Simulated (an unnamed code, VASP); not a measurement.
**Si3Bi2TeSe2: VASP beside the unnamed code**

```
Si Bi Te Se
1.0
     3.44263   -1.90678    0.01456
     3.44263    1.90678    0.01456
    -3.25509    0.00000   15.39281
Si Bi Te Se
3 2 1 2
Direct
  0.39155 0.39155 0.59889
  0.75888 0.75888 0.49204
  0.05376 0.05376 0.43372
  0.61253 0.61253 0.15133
  0.81594 0.81594 0.85374
  0.21618 0.21618 0.99942
  0.99449 0.99449 0.27979
  0.14833 0.14833 0.69107
```

Alike in both runs: task relaxation of cell and atoms; functional PBE; k mesh 10 × 10 × 2; occupations gaussian, width 0.1 eV; no spin polarisation.

```csv
,VASP,unnamed code
version,VASP 6.6.1,unnamed code
potentials or method,"VASP PAW PBE potentials, release 64 (Si, Bi_d, Te, Se)","scalar-relativistic, plane waves, PAW"
plane-wave cutoff (eV),600,420
valence electrons in the cell,60,90
```

```csv
,VASP,unnamed code,unnamed code less VASP
"gap on the k mesh at the Fermi level, each at its own relaxed structure (eV)",none,none,-
relaxed volume (Å³/atom),25.27,25.28,+0.003
relaxed length of the cell vector where the two differ most in proportion (Å),15.749,15.753,+0.0042
```

A gap of «none» marks a metal or a gap that the smearing closes. VASP's potentials hold 60 valence electrons a cell and the unnamed code's 90, so a difference there can come from the potentials and not from the codes.

Neither program's run includes spin-orbit coupling.

Run times:

|  | VASP | unnamed code |
| --- | --- | --- |
| wall time | not given | 115 s |
| run on | 1 core | 3 threads |
| processor | virtual AMD Turin | Intel Xeon Gold 6455B (Sapphire Rapids) |
| launch command | `mpirun -np 1 vasp_std > vasp.out` | `dft run input.yaml --threads 3 --pin off --max-ram 7680MiB --backend cpu --events-out ev --progress --plain --runs-dir out` |

Each run was timed once on a host shared with other jobs, which can slow it. The unnamed code's time covers its whole relaxation, of 10 steps. The unnamed code was a development build. These times show the scale of the cost.
